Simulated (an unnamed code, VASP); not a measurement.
Two plane-wave programs on Pd

```
CELL_PARAMETERS angstrom
0.08509 1.94490 1.94490
1.94490 0.08509 1.94490
2.02999 2.02999 0.00000
ATOMIC_POSITIONS crystal
Pd 0.00000 0.00000 0.00000
```

Change from the starting cell: strain +0.0875 x Voigt [0, 0, 0, 0, 0, 1], atoms carried along.

Alike in both runs: task single point; functional PBE; k mesh 20 × 20 × 20; occupations gaussian, width 0.15 eV; no spin polarisation.

|  | VASP | unnamed code |
| --- | --- | --- |
| version | VASP 6.6.1 | unnamed code |
| potentials or method | VASP PAW PBE potentials, release 64 (Pd) | scalar-relativistic, plane waves, PAW |
| plane-wave cutoff (eV) | 520 | 420 |
| valence electrons in the cell | 10 | 18 |

```csv
,VASP,unnamed code,unnamed code less VASP
gap on the k mesh at the Fermi level (eV),none,none,-
pressure (GPa),9.0,9.3,+0.35
"traceless stress, the component that is largest in VASP (GPa)",-7.90,-7.96,-0.069
```

A gap of «none» marks a metal or a gap that the smearing closes. With one functional, cell and mesh, what is left measures potentials, basis and numerics. VASP's potentials hold 10 valence electrons a cell and the unnamed code's 18, so a difference there can come from the potentials and not from the codes.

How long it took:

|  | VASP | unnamed code |
| --- | --- | --- |
| wall time | not given | 13 s |
| run on | 1 core | 1 thread |
| processor | Intel Xeon Platinum 8259CL (Skylake/Cascade Lake) | Arm Neoverse V1 |
| launch command | `mpirun -np 1 vasp_std > vasp.out` | `dft run input.yaml --threads 1 --pin off --max-ram 2560MiB --backend cpu --events-out ev --progress --plain --runs-dir out` |

Each time is that of a single run on a shared host, so it is rough. A run may also have computed things that aren't shown. The unnamed code was a development build.
